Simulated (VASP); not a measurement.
Wanted: the native input for a VASP 6.6.1 run.

* Task: electric field gradients
* Functional: r2SCAN
* Potentials or basis: VASP PAW PBE potentials, release 64 (Cd)
* Cutoff: 440 eV
* k mesh: 13 × 13 × 6
* Occupations: fermi-dirac, width 0.05 eV
* Spin: no spin polarisation
* Dipole correction: no
* Further INCAR settings: ALGO = Normal; EDIFF = 1e-08; NBANDS = 19

Cd:

```
Cd
1.0
     2.97887    0.00000    0.00000
    -1.48944    2.57978    0.00000
     0.00000    0.00000    5.61765
Cd
2
Direct
  0.33333 0.66667 0.25000
  0.66667 0.33333 0.75000
```

The input as run:

POSCAR

```
Cd
1.0
    2.9788700000      0.0000000000      0.0000000000
   -1.4894350000      2.5797770946      0.0000000000
    0.0000000000      0.0000000000      5.6176500000
Cd
2
Direct
    0.3333333333      0.6666666667      0.2500000000
    0.6666666667      0.3333333333      0.7500000000
```

INCAR.step1

```
ALGO     = Normal         # electronic algorithm
EDIFF    = 1E-5           # SCF threshold, eV
ENCUT    = 440            # plane-wave cutoff, eV
GGA      = PE             # functional
GGA_COMPAT= F            
ISMEAR   = -1             # smearing method
LASPH    = T              # aspherical terms in the spheres
LCHARG   = F              # write CHGCAR
LREAL    = F              # projectors in reciprocal space
LWAVE    = T              # write WAVECAR
NBANDS   = 19             # bands
NELM     = 120            # most SCF steps
PREC     = Accurate       # precision mode
SIGMA    = 0.05           # smearing width, eV
```

INCAR.step2

```
ALGO     = Normal         # electronic algorithm
EDIFF    = 1E-8           # SCF threshold, eV
ENCUT    = 440            # plane-wave cutoff, eV
GGA_COMPAT= F            
ISIF     = 2              # what is computed and relaxed
ISMEAR   = -1             # smearing method
ISTART   = 1            
LASPH    = T              # aspherical terms in the spheres
LCHARG   = F              # write CHGCAR
LEFG     = T            
LMIXTAU  = T            
LREAL    = F              # projectors in reciprocal space
LWAVE    = F              # write WAVECAR
METAGGA  = R2SCAN         # meta-GGA
NBANDS   = 19             # bands
NELM     = 120            # most SCF steps
PREC     = Accurate       # precision mode
SIGMA    = 0.05           # smearing width, eV
```

KPOINTS

```
k-points
0
Gamma
  13 13 6
```

Potentials or basis: VASP PAW PBE potentials, release 64 (Cd).

Launch:

```bash
$ cat potpaw_PBE.64/Cd/POTCAR > POTCAR
$ cp INCAR.step1 INCAR
$ mpirun -np 1 vasp_std > vasp.out
$ cp INCAR.step2 INCAR
$ mpirun -np 1 vasp_std > vasp.out
```

Results of the run:

- Pressure: 0.4 GPa
- Band gap on the k mesh: zero (bands 12 and 13 overlap by 4.22 eV)
- Largest electric field gradient by atom: Cd +91.5 V/Å²

Caveat: without QUAD_EFG the Cq values of the log hold for a quadrupole moment of 1 mb, not for the nuclei; the PAW data sets were made with another functional, which shifts forces and pressure a little.

It took 5.7 min on 1 thread of Intel Xeon 8481C, with other jobs on the host, peak memory 0.17 GiB.
